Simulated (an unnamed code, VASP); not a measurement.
## Two plane-wave programs on HC10

```
C H
1.0
     8.54367    0.00000    0.00000
    -2.13592    8.61105    0.00000
     0.00000    0.00000   22.77880
C H
20 2
Direct
  0.07821 0.97949 0.17560
  0.57821 0.97949 0.17560
  0.41154 0.97949 0.17560
  0.91154 0.97949 0.17560
  0.32308 0.95898 0.22918
  0.82308 0.95898 0.22918
  0.15641 0.95898 0.22918
  0.65641 0.95898 0.22918
  0.06690 0.93838 0.28268
  0.56690 0.93838 0.28268
  0.40229 0.93838 0.28268
  0.90229 0.93838 0.28268
  0.31111 0.91767 0.33642
  0.81111 0.91767 0.33642
  0.14772 0.91767 0.33642
  0.64772 0.91767 0.33642
  0.04737 0.89880 0.38539
  0.54737 0.89880 0.38539
  0.40203 0.89879 0.38539
  0.90203 0.89879 0.38539
  0.17560 0.23213 0.46134
  0.39202 0.23213 0.46134
```

Alike in both runs: task single point; functional PBE; k mesh 4 × 3 × 1; occupations gaussian, width 0.1 eV; no spin polarisation.

|  | VASP | unnamed code |
| --- | --- | --- |
| version | VASP 6.6.1 | unnamed code |
| potentials or method | VASP PAW PBE potentials, release 64 (C, H) | scalar-relativistic, plane waves, PAW |
| plane-wave cutoff (eV) | 520 | 420 |
| valence electrons in the cell | 82 | 82 |

|  | VASP | unnamed code | unnamed code less VASP |
| --- | --- | --- | --- |
| gap on the k mesh at the Fermi level (eV) | 0.26 | 0.26 | +0.001 |
| least direct gap on the mesh (eV) | 0.37 | 0.36 | -0.007 |
| rms of the force components (eV/Å) | 1.806 | 1.813 | +0.0071 |

Atom by atom the forces differ by 0.024 eV/Å (rms over components). The functional is the same, so the differences come from potentials, cutoffs and numerics.

Cost of the runs:

- unnamed code: 93 s of wall time on 2 threads of an Arm Neoverse N1, started by `dft run input.yaml --threads 2 --pin off --max-ram 6144MiB --backend cpu --events-out ev --progress --plain --runs-dir out`.

Each time is that of a single run on a host shared with other jobs, which can slow it. A time includes anything else that the run computed. The unnamed code was a development build. These times show the scale of the cost.
